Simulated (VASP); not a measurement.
Si2Au, 3 atoms in the cell. It takes space group P6/mmm (No. 191, hexagonal). The conventional cell has a = 2.779 Å, b = 2.779 Å, c = 7.642 Å, α = 90.00°, β = 90.00°, γ = 120.00°. Si (site symmetry 6mm) has 7 Si at 2.53 to 2.78 Å and 1 Au at 2.56 Å within 3.3 Å. Au (site symmetry 6/mmm) has 2 Si at 2.56 Å and 6 Au at 2.78 Å within 3.4 Å. The cell was generated, and may not be a known phase.

```yaml
Program: VASP 6.6.1
Task: single point
Functional: PBE
Potentials_or_basis: VASP PAW PBE potentials, release 64 (Si, Au)
Cutoff: 500 eV
k_mesh: 7 × 7 × 4
Occupations: gaussian, width 0.2 eV
Spin: no spin polarisation
Dipole_correction: no
Further_INCAR_settings: ALGO = Normal; EDIFF = 1e-06; NBANDS = 16
```

Potentials or basis: VASP PAW PBE potentials, release 64 (Si, Au).

The run is started by

```sh
$ cat potpaw_PBE.64/Si/POTCAR potpaw_PBE.64/Au/POTCAR > POTCAR
$ mpirun -np 1 vasp_std > vasp.out
```

Hardware: 1 thread of Intel(R) Xeon(R) Processor (Emerald Rapids), with other jobs on the host.

**Question.** How long does it take, and how much memory?

**Answer.** Wall time 35 s on 1 thread of Intel(R) Xeon(R) Processor (Emerald Rapids), on a shared host, peak memory 0.16 GiB. Counts: scf iterations 16, k points 24.
